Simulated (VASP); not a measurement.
# Ho2O (Fmmm) in VASP: notebook

The runs below take Ho2O through relaxation of cell and atoms, single point, with PBE.

Everything below comes from runs of VASP 6.6.1. Logs are shortened: lines on timing, memory, paths and dates and some standing lists are left out, and cuts for length are marked.

## 1. The cell of the first run

It takes space group Fmmm (No. 69, orthorhombic). The conventional cell has a = 3.078 Å, b = 5.129 Å, c = 15.621 Å, α = 90.00°, β = 90.00°, γ = 90.00°. Within 3.9 Å of Ho (site symmetry mm2) lie 10 Ho at 2.99 to 3.69 Å and 4 O at 3.00 to 3.64 Å. Within 3.9 Å of O (site symmetry mmm) lie 6 O at 2.99 to 3.08 Å and 8 Ho at 3.00 to 3.64 Å.

The cell was generated, and may not be a known phase.

## 2. Relaxation of cell and atoms, PBE

The input, INCAR:

```
SYSTEM = Ho2O
ALGO = Normal
EDIFF = 1E-7
EDIFFG = -0.08
ENCUT = 600
GGA = PE
GGA_COMPAT = .FALSE.
IBRION = 2
ISIF = 3
ISMEAR = 0
LASPH = .TRUE.
LCHARG = .FALSE.
LMAXMIX = 6
LREAL = .FALSE.
LWAVE = .FALSE.
NELM = 200
NELMIN = 4
NSW = 36
PREC = Accurate
SIGMA = 0.2
```

The input, KPOINTS:

```
k-points
0
G
  7 7 7
  0 0 0
```

The input, POSCAR:

```
Ho2O
1.0
    0.0000000000      2.5645212900      7.8106793600
    1.5390170400      0.0000000000      7.8106793600
    1.5390170400      2.5645212900      0.0000000000
Ho O
2 1
Direct
    0.3350575000      0.3350575000      0.6649425000
    0.6649425000      0.6649425000      0.3350575000
    0.0000000000      0.0000000000      0.0000000000
```

Potentials or basis: VASP PAW PBE potentials, release 64 (Ho_3, O), 4f in core.

Run with:

```
$ cat potpaw_PBE.64/Ho_3/POTCAR potpaw_PBE.64/O/POTCAR > POTCAR
$ mpirun -np 1 vasp_std > vasp.out
```

OUTCAR:

```text
SYSTEM = Ho2O
   EDIFF = 1E-7
   EDIFFG = -0.08
   ENCUT = 600
   GGA = PE
   IBRION = 2
   ISIF = 3
   ISMEAR = 0
   LASPH = .TRUE.
   LREAL = .FALSE.
   NELM = 200
   NELMIN = 4
   NSW = 36
   PREC = Accurate

 ion  position               nearest neighbor table
   1  0.335  0.335  0.665-   2 3.07   2 3.07   2 3.69   2 3.69
   2  0.665  0.665  0.335-   1 3.07   1 3.07   1 3.69   1 3.69
   3  0.000  0.000  0.000-

  LATTYP: Found a face centered orthorhombic cell.
 ALAT       =     3.0780340800
 B/A-ratio  =     1.6663371641
 C/A-ratio  =     5.0751090839

  Lattice vectors:

 A1 = (   0.0000000000,   2.5645212900,   7.8106793600)
 A2 = (   1.5390170400,   0.0000000000,   7.8106793600)
 A3 = (   1.5390170400,   2.5645212900,   0.0000000000)

Analysis of symmetry for initial positions (statically):
=====================================================================
 Subroutine PRICEL returns:
 Original cell was already a primitive cell.

 Routine SETGRP: Setting up the symmetry group for a
 face centered orthorhombic supercell.

 Subroutine GETGRP returns: Found  8 space group operations
 (whereof  8 operations were pure point group operations)
 out of a pool of  8 trial point group operations.

The static configuration has the point symmetry D_2h.

Analysis of symmetry for dynamics (positions and initial velocities):
=====================================================================
 Subroutine PRICEL returns:
 Original cell was already a primitive cell.

 Routine SETGRP: Setting up the symmetry group for a
 face centered orthorhombic supercell.

 Subroutine GETGRP returns: Found  8 space group operations
 (whereof  8 operations were pure point group operations)
 out of a pool of  8 trial point group operations.

The dynamic configuration has the point symmetry D_2h.

 Subroutine INISYM returns: Found  8 space group operations
 (whereof  8 operations are pure point group operations),
 and found     1 'primitive' translations

----------------------------------------------------------------------------------------

                                     Primitive cell

  volume of cell :      61.6550

  direct lattice vectors                    reciprocal lattice vectors
     0.000000000  2.564521290  7.810679360    -0.324882693  0.194968161  0.064014918
     1.539017040  0.000000000  7.810679360     0.324882693 -0.194968161  0.064014918
     1.539017040  2.564521290  0.000000000     0.324882693  0.194968161 -0.064014918

  length of vectors
     8.220917316  7.960859596  2.990876610     0.384264567  0.384264567  0.384264567

  position of ions in fractional coordinates (direct lattice)
     0.335057500  0.335057500  0.664942500
     0.664942500  0.664942500  0.335057500
     0.000000000  0.000000000  0.000000000

  ion indices of the primitive-cell ions
   primitive index   ion index
                 1           1
                 2           2
                 3           3

----------------------------------------------------------------------------------------

 KPOINTS: k-points

Automatic generation of k-mesh.
 Grid dimensions read from file:
 generate k-points for:    7    7    7

 Generating k-lattice:

  Cartesian coordinates                     Fractional coordinates (reciprocal lattice)
    -0.046411813  0.027852594  0.009144988     0.142857143 -0.000000000  0.000000000
     0.046411813 -0.027852594  0.009144988    -0.000000000  0.142857143  0.000000000
     0.046411813  0.027852594 -0.009144988     0.000000000  0.000000000  0.142857143

  Length of vectors
     0.054894938  0.054894938  0.054894938

  Shift w.r.t. Gamma in fractional coordinates (k-lattice)
     0.000000000  0.000000000  0.000000000

 Subroutine IBZKPT returns following result:
 ===========================================

 Found     64 irreducible k-points:

 Following reciprocal coordinates:
            Coordinates               Weight
  0.000000  0.000000  0.000000      1.000000
  0.142857 -0.000000 -0.000000      8.000000
  0.285714 -0.000000 -0.000000      8.000000
  0.428571  0.000000  0.000000      8.000000
  0.142857  0.142857  0.000000      2.000000
  0.285714  0.142857  0.000000      8.000000
[... 16 lines left out ...]
  0.000000  0.142857  0.142857      2.000000
  0.285714  0.142857  0.142857      4.000000
 [... further k-points ...]
   k-points           NKPTS =     64   k-points in BZ     NKDIM =     64   number of bands    NBANDS=     16
   number of dos      NEDOS =    301   number of ions     NIONS =      3
   total plane-waves  NPLWV = 107520
   dimension x,y,z NGX =    70 NGY =   64 NGZ =   24
   dimension x,y,z NGXF=   140 NGYF=  128 NGZF=   48
   ions per type =               2   1
   NGX,Y,Z   is equivalent  to a cutoff of  14.16, 13.37, 13.34 a.u.
   NGXF,Y,Z  is equivalent  to a cutoff of  28.31, 26.73, 26.68 a.u.
 SYSTEM =  Ho2O
   PREC   = accura    normal or accurate (medium, high low for compatibility)
   ISTART =      0    job   : 0-new  1-cont  2-samecut
   ICHARG =      2    charge: 1-file 2-atom 10-const
   ISPIN  =      1    spin polarized calculation?
   LNONCOLLINEAR =      F non collinear calculations
   LSORBIT =      F    spin-orbit coupling
   LASPH  =      T    aspherical Exc in radial PAW
   ENCUT  =  600.0 eV  44.10 Ry    6.64 a.u.  16.42 15.90  5.97*2*pi/ulx,y,z
   NELM   =    200;   NELMIN=  4; NELMDL= -5     # of ELM steps
   EDIFF  = 0.1E-06   stopping-criterion for ELM
   LREAL  =      F    real-space projection
   EDIFFG = -.8E-01   stopping-criterion for IOM
   NSW    =     36    number of steps for IOM
   IBRION =      2    ionic relax: 0-MD 1-quasi-New 2-CG
   NFREE  =      1    steps in history (QN), initial steepest desc. (CG)
   ISIF   =      3    stress and relaxation
   ISYM   =      2    0-nonsym 1-usesym 2-fastsym
   POTIM  = 0.5000    time-step for ionic-motion
   TEBEG  =    0.0;   TEEND  =   0.0 temperature during run
   PSTRESS=    0.0 pullay stress
   NELECT =      24.0000    total number of electrons
   NUPDOWN=      -1.0000    fix difference up-down
   EMIN   =  10.00;   EMAX   =-10.00  energy-range for DOS
   EFERMI =   0.00;   METHOD = LEGACY
   ISMEAR =     0;   SIGMA  =   0.20  broadening in eV -4-tet -1-fermi 0-gaus
   EFERMI_NEDOS =   21; number of points for ismear=-14 and -15
   IALGO  =     38    algorithm
   IMIX   =      4    mixing-type and parameters
     AMIX     =   0.40;   BMIX     =  1.00
     AMIX_MAG =   1.60;   BMIX_MAG =  1.00
  volume/ion in A,a.u.               =      20.55       138.69
  Fermi-wavevector in a.u.,A,eV,Ry     =   1.195333  2.258853 19.440303  1.428822
  Thomas-Fermi vector in A             =   2.331301
   LORBIT       =      0    0 simple, 1 ext, 2 COOP (PROOUT), +10 PAW based schemes
   GGA     = PE    functional components
   LHFCALC =     F    Hartree Fock is set to
   AEXX    =    0.0000 exact exchange contribution
   IVDW    =     0    specifies the selected vdW correction
   LEPSILON=     F    determine dielectric tensor
   LRPA    =     F    only Hartree local field effects (RPA)
 conjugate gradient relaxation of ions
 non-spin polarized calculation
 Gauss-broadening in eV      SIGMA  =   0.20
  energy-cutoff  :      600.00
  volume of cell :       61.66
 maximum number of plane-waves:      2079
 NGX is ok and might be reduce to    70
   NGX = 33   NGY = 31   NGZ = 11

--------------------------------------- Ionic step        1  -------------------------------------------

 number of electron      24.0000000 magnetization

 Free energy of the ion-electron system (eV)
  ---------------------------------------------------
  ext. energy  EPLUGINS =         0.00000000
  ---------------------------------------------------
  free energy    TOTEN  =       -12.76936829 eV

  energy without entropy =      -12.70762334  energy(sigma->0) =      -12.73849581

------------------------ aborting loop because EDIFF is reached ----------------------------------------

  FORCE on cell =-STRESS in cart. coord.  units (eV):
  Direction    XX          YY          ZZ          XY          YZ          ZX
  --------------------------------------------------------------------------------------
  -------------------------------------------------------------------------------------
  Total        9.3643473      9.0053335    -10.1115492      0.0000000      0.0000000      0.0000000
  in kB      243.3433898    234.0139998   -262.7602939      0.0000000      0.0000000      0.0000000
  external PRESSURE =      71.5323652 kB  Pullay stress =       0.0000000 kB
[... 24 lines left out ...]
--------------------------------------- Ionic step        2  -------------------------------------------

 number of electron      23.9999998 magnetization

 E-fermi :   2.7721     XC(G=0): -10.0307

 val. band max:        2.7533097708   @ k =  -0.2857   0.2857   0.1429
 cond. band min:       2.8149645678   @ k =   0.4286   0.0000   0.2857
 fundamental gap:      0.0616547970
 Fermi energy:         2.7721008826

 k-point     1 :       0.0000    0.0000    0.0000
  band No.  band energies     occupation
      1     -21.6451      2.00000
      2     -21.0367      2.00000
      3     -20.9326      2.00000
      4     -20.8691      2.00000
      5     -20.8242      2.00000
      6     -20.7669      2.00000
[... 433 lines left out ...]
      3     -21.0638      2.00000
      4     -20.9777      2.00000
      5     -20.8246      2.00000
      6     -20.7948      2.00000
[... 8 lines left out ...]
     15       4.7424      0.00000
     16       5.1438      0.00000

 [... further k-points ...]

------------------------ aborting loop because EDIFF is reached ----------------------------------------

  FORCE on cell =-STRESS in cart. coord.  units (eV):
  Direction    XX          YY          ZZ          XY          YZ          ZX
  --------------------------------------------------------------------------------------
  -------------------------------------------------------------------------------------
  Total       -2.0256143      0.2266524     -7.3308509      0.0000000      0.0000000      0.0000000
  in kB      -47.7213733      5.3396954   -172.7072459      0.0000000      0.0000000      0.0000000
  external PRESSURE =     -71.6963079 kB  Pullay stress =       0.0000000 kB
[... 55 lines left out ...]
  FREE ENERGIE OF THE ION-ELECTRON SYSTEM (eV)
  ---------------------------------------------------
  free  energy   TOTEN  =       -17.6905483536 eV

  energy  without entropy=      -17.6661643517  energy(sigma->0) =      -17.67835635

 E-fermi :   3.1487     XC(G=0):  -9.9484

 val. band max:        3.1276418118   @ k =   0.4286   0.1429   0.2857
 cond. band min:       3.2103669171   @ k =   0.4286   0.1429   0.0000
 fundamental gap:      0.0827251052
 Fermi energy:         3.1486501425

 k-point     1 :       0.0000    0.0000    0.0000
  band No.  band energies     occupation
      1     -21.6360      2.00000
      2     -21.0523      2.00000
      3     -20.9727      2.00000
      4     -20.8945      2.00000
      5     -20.7760      2.00000
      6     -20.7586      2.00000
[... 433 lines left out ...]
      3     -21.0564      2.00000
      4     -20.9592      2.00000
      5     -20.8008      2.00000
      6     -20.7730      2.00000
[... 8 lines left out ...]
     15       4.8167      0.00000
     16       5.3916      0.00000

 [... further k-points ...]

[... ionic steps 4 to 10 ...]

--------------------------------------- Ionic step       11  -------------------------------------------

 number of electron      24.0000000 magnetization

------------------------ aborting loop because EDIFF is reached ----------------------------------------
[... 69 lines left out ...]
--------------------------------------- Ionic step       13  -------------------------------------------

 number of electron      24.0000000 magnetization

 Free energy of the ion-electron system (eV)
  ---------------------------------------------------
  ext. energy  EPLUGINS =         0.00000000
  ---------------------------------------------------
  free energy    TOTEN  =       -18.68172952 eV

  energy without entropy =      -18.65638181  energy(sigma->0) =      -18.66905567

 E-fermi :   4.1901     XC(G=0): -10.3992

 val. band max:        4.1220401082   @ k =  -0.2857   0.1429   0.4286
 cond. band min:       4.2504872048   @ k =   0.4286   0.0000   0.2857
 fundamental gap:      0.1284470965
 Fermi energy:         4.1901340374

 k-point     1 :       0.0000    0.0000    0.0000
  band No.  band energies     occupation
      1     -20.8735      2.00000
      2     -19.9084      2.00000
      3     -19.9063      2.00000
      4     -19.8479      2.00000
      5     -19.7848      2.00000
      6     -19.7664      2.00000
[... 433 lines left out ...]
      3     -19.9684      2.00000
      4     -19.9406      2.00000
      5     -19.8326      2.00000
      6     -19.7693      2.00000
[... 8 lines left out ...]
     15       6.3052      0.00000
     16       6.6322      0.00000

 [... further k-points ...]

------------------------ aborting loop because EDIFF is reached ----------------------------------------

  FORCE on cell =-STRESS in cart. coord.  units (eV):
  Direction    XX          YY          ZZ          XY          YZ          ZX
  --------------------------------------------------------------------------------------
  -------------------------------------------------------------------------------------
  Total       -0.1712105      0.0812064      0.0266004      0.0000000      0.0000000      0.0000000
  in kB       -4.3601693      2.0680611      0.6774258      0.0000000      0.0000000      0.0000000
  external PRESSURE =      -0.5382275 kB  Pullay stress =       0.0000000 kB
[... 18 lines left out ...]
  FREE ENERGIE OF THE ION-ELECTRON SYSTEM (eV)
  ---------------------------------------------------
  free  energy   TOTEN  =       -18.6817295231 eV

  energy  without entropy=      -18.6563818104  energy(sigma->0) =      -18.66905567

 reached required accuracy - stopping structural energy minimisation
```

It took 17 min on 1 thread of Intel Xeon 6975P-C (Granite Rapids), shared host; peak memory 0.41 GiB.

What came out:

```yaml
Free_energy: -18.6817 eV
Relaxed_volume: 20.97 Å³/atom
Relaxed_cell: a = 6.896 Å, b = 6.433 Å, c = 3.444 Å, α = 82.61°, β = 67.70°, γ = 29.69°
Space_group_after_relaxing_to_0.1_Å: Fmmm (No. 69)
Energy_gained_by_relaxing: 1970.8 meV/atom
Ionic_steps: 13
Pressure_after_relaxing: -0.1 GPa
Largest_force_after_relaxing: 0.046 eV/Å
Band_gap_on_the_k_mesh: zero (bands 12 and 13 overlap by 0.43 eV)
```

Forces on the atoms (eV/Å):
```
Ho   0.000  0.000  0.046
Ho   0.000  0.000 -0.046
O    0.000  0.000  0.000
```

Stress tensor (GPa, compression positive):
```
-0.44  0.00  0.00
 0.00  0.21  0.00
 0.00  0.00  0.07
```

Step by step:
| step | energy change (eV) | largest force (eV/Å) | pressure (GPa) | volume (Å³) |
| --- | --- | --- | --- | --- |
| 1 | 0.0000 | 3.5696 | 7.15 | 61.66 |
| 2 | -4.4153 | 3.9333 | -7.17 | 68.01 |
| 3 | -4.9212 | 3.1675 | -8.34 | 69.14 |
| 4 | -4.9579 | 2.9814 | -8.45 | 69.32 |
| 5 | -5.5095 | 0.9782 | 5.96 | 59.40 |
| 6 | -5.6463 | 0.5700 | -0.56 | 62.19 |
| 7 | -5.6472 | 0.4608 | -0.13 | 61.96 |
| 8 | -5.8781 | 0.0569 | 1.10 | 61.35 |
| 9 | -5.8990 | 0.0169 | 1.97 | 60.92 |
| 10 | -5.8999 | 0.0153 | 1.85 | 60.98 |
| 11 | -5.9063 | 0.1983 | -0.99 | 63.29 |
| 12 | -5.9086 | 0.1375 | -0.05 | 62.48 |
| 13 | -5.9124 | 0.0465 | -0.05 | 62.91 |

Final structure:
```yaml
crystal:
  lattice:
    - [0.00000, 3.00227, 6.20790]
    - [1.68777, 0.00000, 6.20790]
    - [1.68777, 3.00227, 0.00000]
  atoms:
    - { symbol: Ho, position: [0.36787, 0.36787, 0.63213] }
    - { symbol: Ho, position: [0.63213, 0.63213, 0.36787] }
    - { symbol: O, position: [0.00000, 0.00000, 0.00000] }
```

Levels at points of the mesh, in eV from the Fermi level:
```tsv
k point	band 9	band 10	band 11	band 12	band 13	band 14	band 15	band 16
(0.00, 0.00, 0.00)	-4.98	-4.18	-3.88	-0.94	-0.12	1.07	2.08	2.25
```

Caveat: a cell axis changed by over 15 % at a fixed basis, so the end point is rough; spin-orbit coupling is left out, which moves the levels of the heavy elements; the 4f electrons are frozen in the core, so they carry no moment and show no levels; the run has no spin polarisation; the relaxation stopped at a loose force limit of 0.08 eV/Å, so its end isn't a converged minimum. With open d or f shells a metallic result of PBE can be an artefact of self-interaction; +U or a hybrid may open a gap.

(Continued in part 2 of 2.)

The gap in the log of VASP goes by the Fermi energy; the results here count the filled bands.